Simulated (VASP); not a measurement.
Ga16N16F (a cell with a defect): single point with PBE

System: Ga16N16F (a cell with a defect).

```
CELL_PARAMETERS angstrom
6.43724 0.00000 0.00000
-3.21862 5.57482 0.00000
0.00000 0.00000 10.48707
ATOMIC_POSITIONS crystal
Ga 0.33353 0.16474 0.25036
Ga 0.16703 0.33755 0.49796
Ga 0.33137 0.16498 0.75037
Ga 0.16511 0.33131 0.99774
Ga 0.33487 0.66529 0.24668
Ga 0.16686 0.83323 0.49816
Ga 0.33387 0.66623 0.74585
Ga 0.16489 0.83528 0.99826
Ga 0.83527 0.16459 0.25039
Ga 0.66550 0.33458 0.50017
Ga 0.83533 0.16479 0.74896
Ga 0.66692 0.33320 0.00956
Ga 0.83543 0.66651 0.25029
Ga 0.66253 0.83295 0.49786
Ga 0.83490 0.66877 0.75040
Ga 0.66891 0.83513 0.99765
N 0.33204 0.16749 0.43798
N 0.16730 0.33163 0.18833
N 0.34874 0.17497 0.94671
N 0.17219 0.34321 0.68157
N 0.33246 0.66767 0.43270
N 0.16786 0.83261 0.18893
N 0.33316 0.66711 0.93760
N 0.17159 0.82828 0.68220
N 0.83269 0.16723 0.43777
N 0.66797 0.33215 0.19671
N 0.82654 0.17404 0.94504
N 0.66707 0.33328 0.68767
N 0.83289 0.66810 0.43787
N 0.66854 0.83259 0.18824
N 0.82509 0.65139 0.94665
N 0.65696 0.82831 0.68147
F 0.00069 0.99932 0.82479
```

```json
{
 "Program": "VASP 6.6.1",
 "Task": "single point",
 "Functional": "PBE",
 "Potentials or basis": "VASP PAW PBE potentials, release 64 (Ga_d, N, F)",
 "Cutoff": "520 eV",
 "k mesh": "1 × 1 × 1, shifted",
 "Occupations": "fermi-dirac, width 0.01 eV",
 "Spin": "no spin polarisation"
}
```

The largest force is 0.185 eV/Å.

Forces on the atoms (eV/Å):
```
Ga  -0.059  0.047  0.011
Ga   0.051 -0.030 -0.009
Ga   0.031  0.045 -0.055
Ga   0.049 -0.022  0.007
Ga  -0.047  0.027  0.000
Ga   0.062 -0.029  0.040
Ga  -0.070  0.045 -0.011
Ga   0.034 -0.023 -0.018
Ga  -0.048  0.032 -0.001
Ga   0.049 -0.023  0.013
Ga  -0.071  0.054  0.025
Ga   0.077 -0.040 -0.016
Ga  -0.056  0.035  0.011
Ga   0.058 -0.030 -0.005
Ga  -0.017 -0.046 -0.061
Ga   0.045 -0.022  0.011
N    0.004 -0.009 -0.026
N    0.013  0.006  0.025
N   -0.022 -0.045 -0.041
N    0.009 -0.022  0.023
N   -0.001 -0.003 -0.003
N   -0.018 -0.007 -0.046
N   -0.017  0.008  0.000
N    0.068 -0.033 -0.087
N    0.007  0.004  0.024
N    0.002 -0.007 -0.015
N   -0.131  0.056  0.117
N   -0.014 -0.003 -0.008
N   -0.013 -0.004 -0.016
N   -0.012 -0.002  0.032
N    0.034  0.038 -0.027
N    0.026 -0.020  0.031
F   -0.023  0.021  0.078
```

Levels at points of the mesh, in eV from the Fermi level:
```csv
k point,band 146,band 147,band 148,band 149,band 150,band 151
"(0.25, 0.25, 0.25)",-0.58,-0.46,-0.28,4.05,4.80,4.92
```

It took 17 min on 1 thread of AMD EPYC 7R13 Processor (Zen 3) (shared host), peak memory 0.55 GiB.

Caveat: the k points lie up to 0.56 Å⁻¹ apart; the cell carries a net charge on a neutralising background, which shifts energy and pressure; the cell is charged against a uniform background, so pressure and absolute levels hang on convention.
